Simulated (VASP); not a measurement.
# GaAs (F-43m) in VASP: single point with PBE

Aim: the single point of GaAs with PBE.

Program: VASP 6.6.1. These are calculated values, not measurements. Logs are shortened: lines on timing, memory, paths and dates and some standing lists are left out, and cuts for length are marked.

## 1. The cell of the first run

It takes space group F-43m (No. 216, cubic). The conventional cell has a = 5.745 Å, b = 5.745 Å, c = 5.745 Å, α = 90.00°, β = 90.00°, γ = 90.00°. Ga (site symmetry -43m) has 4 As at 2.49 Å within 3.3 Å. As (site symmetry -43m) has 4 Ga at 2.49 Å within 3.3 Å.

## 2. Single point, PBE

Input file INCAR:

```
SYSTEM = GaAs
PREC = Accurate
ENCUT = 500
EDIFF = 1E-6
ISMEAR = 0
SIGMA = 0.01
LREAL = .FALSE.
LASPH = .TRUE.
NELM = 120
ALGO = Normal
ISIF = 2
LWAVE = .FALSE.
LCHARG = .FALSE.
GGA = PE
NBANDS = 16
GGA_COMPAT = .FALSE.
```

Input file KPOINTS:

```
regular mesh
0
G
  10 10 10
  0 0 0
```

Input file POSCAR:

```
GaAs
1.0
    0.0000000000      2.8725648260      2.8725648260
    2.8725648260      0.0000000000      2.8725648260
    2.8725648260      2.8725648260      0.0000000000
Ga As
1 1
Direct
    0.0000000000      0.0000000000      0.0000000000
    0.2500000000      0.2500000000      0.2500000000
```

Potentials or basis: VASP PAW PBE potentials, release 64 (Ga_d, As).

Run with:

```bash
$ cat potpaw_PBE.64/Ga_d/POTCAR potpaw_PBE.64/As/POTCAR > POTCAR
$ mpirun -np 1 vasp_std > vasp.out
```

OUTCAR:

```text
SYSTEM = GaAs
   PREC = Accurate
   ENCUT = 500
   EDIFF = 1E-6
   ISMEAR = 0
   LREAL = .FALSE.
   LASPH = .TRUE.
   NELM = 120
   ISIF = 2
   GGA = PE

 ion  position               nearest neighbor table
   1  0.000  0.000  0.000-   2 2.49   2 2.49   2 2.49   2 2.49
   2  0.250  0.250  0.250-   1 2.49   1 2.49   1 2.49   1 2.49

  LATTYP: Found a face centered cubic cell.
 ALAT       =     5.7451296520

  Lattice vectors:

 A1 = (   0.0000000000,   2.8725648260,   2.8725648260)
 A2 = (   2.8725648260,   0.0000000000,   2.8725648260)
 A3 = (   2.8725648260,   2.8725648260,   0.0000000000)

Analysis of symmetry for initial positions (statically):
=====================================================================
 Subroutine PRICEL returns:
 Original cell was already a primitive cell.

 Routine SETGRP: Setting up the symmetry group for a
 face centered cubic supercell.

 Subroutine GETGRP returns: Found 24 space group operations
 (whereof 24 operations were pure point group operations)
 out of a pool of 48 trial point group operations.

The static configuration has the point symmetry T_d .

Analysis of symmetry for dynamics (positions and initial velocities):
=====================================================================
 Subroutine PRICEL returns:
 Original cell was already a primitive cell.

 Routine SETGRP: Setting up the symmetry group for a
 face centered cubic supercell.

 Subroutine GETGRP returns: Found 24 space group operations
 (whereof 24 operations were pure point group operations)
 out of a pool of 48 trial point group operations.

The dynamic configuration has the point symmetry T_d .

 Subroutine INISYM returns: Found 24 space group operations
 (whereof 24 operations are pure point group operations),
 and found     1 'primitive' translations

----------------------------------------------------------------------------------------

                                     Primitive cell

  volume of cell :      47.4067

  direct lattice vectors                    reciprocal lattice vectors
     0.000000000  2.872564826  2.872564826    -0.174060476  0.174060476  0.174060476
     2.872564826  0.000000000  2.872564826     0.174060476 -0.174060476  0.174060476
     2.872564826  2.872564826  0.000000000     0.174060476  0.174060476 -0.174060476

  length of vectors
     4.062420136  4.062420136  4.062420136     0.301481587  0.301481587  0.301481587

  position of ions in fractional coordinates (direct lattice)
     0.000000000  0.000000000  0.000000000
     0.250000000  0.250000000  0.250000000

  ion indices of the primitive-cell ions
   primitive index   ion index
                 1           1
                 2           2

----------------------------------------------------------------------------------------

 KPOINTS: regular mesh

Automatic generation of k-mesh.
 Grid dimensions read from file:
 generate k-points for:   10   10   10

 Generating k-lattice:

  Cartesian coordinates                     Fractional coordinates (reciprocal lattice)
    -0.017406048  0.017406048  0.017406048     0.100000000  0.000000000  0.000000000
     0.017406048 -0.017406048  0.017406048     0.000000000  0.100000000  0.000000000
     0.017406048  0.017406048 -0.017406048     0.000000000  0.000000000  0.100000000

  Length of vectors
     0.030148159  0.030148159  0.030148159

  Shift w.r.t. Gamma in fractional coordinates (k-lattice)
     0.000000000  0.000000000  0.000000000

 Subroutine IBZKPT returns following result:
 ===========================================

 Found     47 irreducible k-points:

 Following reciprocal coordinates:
            Coordinates               Weight
  0.000000  0.000000  0.000000      1.000000
  0.100000  0.000000  0.000000      8.000000
  0.200000  0.000000  0.000000      8.000000
  0.300000  0.000000  0.000000      8.000000
  0.400000  0.000000  0.000000      8.000000
  0.500000  0.000000  0.000000      4.000000
[... 16 lines left out ...]
  0.300000  0.300000  0.000000      6.000000
  0.400000  0.300000  0.000000     24.000000
 [... further k-points ...]
   k-points           NKPTS =     47   k-points in BZ     NKDIM =     47   number of bands    NBANDS=     16
   number of dos      NEDOS =    301   number of ions     NIONS =      2
   total plane-waves  NPLWV =  27000
   dimension x,y,z NGX =    30 NGY =   30 NGZ =   30
   dimension x,y,z NGXF=    60 NGYF=   60 NGZF=   60
   ions per type =               1   1
   NGX,Y,Z   is equivalent  to a cutoff of  12.28, 12.28, 12.28 a.u.
   NGXF,Y,Z  is equivalent  to a cutoff of  24.55, 24.55, 24.55 a.u.
 SYSTEM =  GaAs
   PREC   = accura    normal or accurate (medium, high low for compatibility)
   ISTART =      0    job   : 0-new  1-cont  2-samecut
   ICHARG =      2    charge: 1-file 2-atom 10-const
   ISPIN  =      1    spin polarized calculation?
   LNONCOLLINEAR =      F non collinear calculations
   LSORBIT =      F    spin-orbit coupling
   LASPH  =      T    aspherical Exc in radial PAW
   ENCUT  =  500.0 eV  36.75 Ry    6.06 a.u.   7.41  7.41  7.41*2*pi/ulx,y,z
   NELM   =    120;   NELMIN=  2; NELMDL= -5     # of ELM steps
   EDIFF  = 0.1E-05   stopping-criterion for ELM
   LREAL  =      F    real-space projection
   EDIFFG = 0.1E-04   stopping-criterion for IOM
   NSW    =      0    number of steps for IOM
   IBRION =     -1    ionic relax: 0-MD 1-quasi-New 2-CG
   NFREE  =      0    steps in history (QN), initial steepest desc. (CG)
   ISIF   =      2    stress and relaxation
   ISYM   =      2    0-nonsym 1-usesym 2-fastsym
   POTIM  = 0.5000    time-step for ionic-motion
   TEBEG  =    0.0;   TEEND  =   0.0 temperature during run
   PSTRESS=    0.0 pullay stress
   NELECT =      18.0000    total number of electrons
   NUPDOWN=      -1.0000    fix difference up-down
   EMIN   =  10.00;   EMAX   =-10.00  energy-range for DOS
   EFERMI =   0.00;   METHOD = LEGACY
   ISMEAR =     0;   SIGMA  =   0.01  broadening in eV -4-tet -1-fermi 0-gaus
   EFERMI_NEDOS =   21; number of points for ismear=-14 and -15
   IALGO  =     38    algorithm
   IMIX   =      4    mixing-type and parameters
     AMIX     =   0.40;   BMIX     =  1.00
     AMIX_MAG =   1.60;   BMIX_MAG =  1.00
  volume/ion in A,a.u.               =      23.70       159.96
  Fermi-wavevector in a.u.,A,eV,Ry     =   1.185457  2.240189 19.120382  1.405308
  Thomas-Fermi vector in A             =   2.321650
   LORBIT       =      0    0 simple, 1 ext, 2 COOP (PROOUT), +10 PAW based schemes
   GGA     = PE    functional components
   LHFCALC =     F    Hartree Fock is set to
   AEXX    =    0.0000 exact exchange contribution
   IVDW    =     0    specifies the selected vdW correction
   LEPSILON=     F    determine dielectric tensor
   LRPA    =     F    only Hartree local field effects (RPA)
 non-spin polarized calculation
 Gauss-broadening in eV      SIGMA  =   0.01
  energy-cutoff  :      500.00
  volume of cell :       47.41
 maximum number of plane-waves:      1243
 NGX is ok and might be reduce to    30

 number of electron      17.9999987 magnetization

 Free energy of the ion-electron system (eV)
  ---------------------------------------------------
  ext. energy  EPLUGINS =         0.00000000
  ---------------------------------------------------
  free energy    TOTEN  =        -8.27512864 eV

  energy without entropy =       -8.27512864  energy(sigma->0) =       -8.27512864

 E-fermi :   3.5621     XC(G=0):  -9.3734

 val. band max:        3.4907161853   @ k =   0.0000   0.0000   0.0000
 cond. band min:       3.6547577371   @ k =   0.0000   0.0000   0.0000
 fundamental gap:      0.1640415519
 Fermi energy:         3.5620610990

 k-point     1 :       0.0000    0.0000    0.0000
  band No.  band energies     occupation
      1     -11.2362      2.00000
      2     -11.2362      2.00000
      3     -11.2362      2.00000
      4     -11.1682      2.00000
      5     -11.1682      2.00000
      6      -8.8998      2.00000
[... 8 lines left out ...]
     15      13.4947      0.00000
     16      13.4947      0.00000

 k-point     2 :       0.1000    0.0000    0.0000
  band No.  band energies     occupation
      1     -11.2432      2.00000
      2     -11.2342      2.00000
      3     -11.2342      2.00000
      4     -11.1682      2.00000
      5     -11.1682      2.00000
      6      -8.7905      2.00000
[... 8 lines left out ...]
     15      12.8634      0.00000
     16      12.8634      0.00000

 k-point     3 :       0.2000    0.0000    0.0000
  band No.  band energies     occupation
      1     -11.2605      2.00000
      2     -11.2294      2.00000
      3     -11.2294      2.00000
      4     -11.1682      2.00000
      5     -11.1682      2.00000
      6      -8.4767      2.00000
[... 8 lines left out ...]
     15      12.3890      0.00000
     16      12.4234      0.00000

 k-point     4 :       0.3000    0.0000    0.0000
  band No.  band energies     occupation
      1     -11.2804      2.00000
      2     -11.2242      2.00000
      3     -11.2242      2.00000
      4     -11.1672      2.00000
      5     -11.1672      2.00000
      6      -8.0090      2.00000
[... 8 lines left out ...]
     15      12.7323      0.00000
     16      12.7323      0.00000
[... 324 lines left out ...]
 k-point    22 :      -0.2000    0.2000    0.0000
  band No.  band energies     occupation
      1     -11.2864      2.00000
      2     -11.2214      2.00000
      3     -11.2197      2.00000
      4     -11.1705      2.00000
      5     -11.1663      2.00000
      6      -7.8470      2.00000
[... 8 lines left out ...]
     15      13.8753      0.00000
     16      14.5498      0.00000

 k-point    23 :       0.3000    0.3000    0.0000
  band No.  band energies     occupation
      1     -11.3021      2.00000
      2     -11.2095      2.00000
      3     -11.2095      2.00000
      4     -11.1809      2.00000
      5     -11.1610      2.00000
      6      -7.6949      2.00000
[... 8 lines left out ...]
     15      14.8947      0.00000
     16      15.6301      0.00000

 k-point    24 :       0.4000    0.3000    0.0000
  band No.  band energies     occupation
      1     -11.3125      2.00000
      2     -11.2057      2.00000
      3     -11.2045      2.00000
      4     -11.1825      2.00000
      5     -11.1600      2.00000
      6      -7.2921      2.00000
[... 8 lines left out ...]
     15      15.5565      0.00000
     16      15.9871      0.00000

 [... further k-points ...]

------------------------ aborting loop because EDIFF is reached ----------------------------------------

  FORCE on cell =-STRESS in cart. coord.  units (eV):
  Direction    XX          YY          ZZ          XY          YZ          ZX
  --------------------------------------------------------------------------------------
  -------------------------------------------------------------------------------------
  Total        0.0433714      0.0433714      0.0433714      0.0000000     -0.0000000      0.0000000
  in kB        1.4657980      1.4657980      1.4657980      0.0000000     -0.0000000      0.0000000
  external PRESSURE =       1.4657980 kB  Pullay stress =       0.0000000 kB

 VOLUME and BASIS-vectors are now :
 -----------------------------------------------------------------------------
  energy-cutoff  :      500.00
  volume of cell :       47.41
      direct lattice vectors                 reciprocal lattice vectors
     0.000000000  2.872564826  2.872564826    -0.174060476  0.174060476  0.174060476
     2.872564826  0.000000000  2.872564826     0.174060476 -0.174060476  0.174060476
     2.872564826  2.872564826  0.000000000     0.174060476  0.174060476 -0.174060476

 POSITION                                       TOTAL-FORCE (eV/Angst)
 -----------------------------------------------------------------------------------
      0.00000      0.00000      0.00000         0.000000      0.000000      0.000000
      1.43628      1.43628      1.43628        -0.000000     -0.000000     -0.000000
 -----------------------------------------------------------------------------------
    total drift:                                0.000000      0.000000      0.000000

  FREE ENERGIE OF THE ION-ELECTRON SYSTEM (eV)
  ---------------------------------------------------
  free  energy   TOTEN  =        -8.2751286385 eV

  energy  without entropy=       -8.2751286385  energy(sigma->0) =       -8.27512864
```

It took 22 s on 1 thread of Intel Xeon 8481C, shared host; peak memory 0.19 GiB.

What came out:

* Free energy: -8.2751 eV
* Pressure: 0.1 GPa
* Band gap on the k mesh: 0.16 eV

Levels at points of the mesh, in eV from the valence-band top:
```tsv
k point	band 6	band 7	band 8	band 9	band 10	band 11	band 12	band 13
(0.00, 0.00, 0.00)	-12.39	0.00	0.00	0.00	0.16	3.72	3.72	3.72
(0.50, 0.00, 0.00)	-10.77	-6.38	-1.07	-1.07	0.87	4.62	4.62	7.70
(0.50, 0.50, 0.00)	-10.09	-6.60	-2.51	-2.51	1.55	1.67	9.79	9.79
```

Caveat: semilocal functionals underestimate gaps, and a narrow one can read as zero.
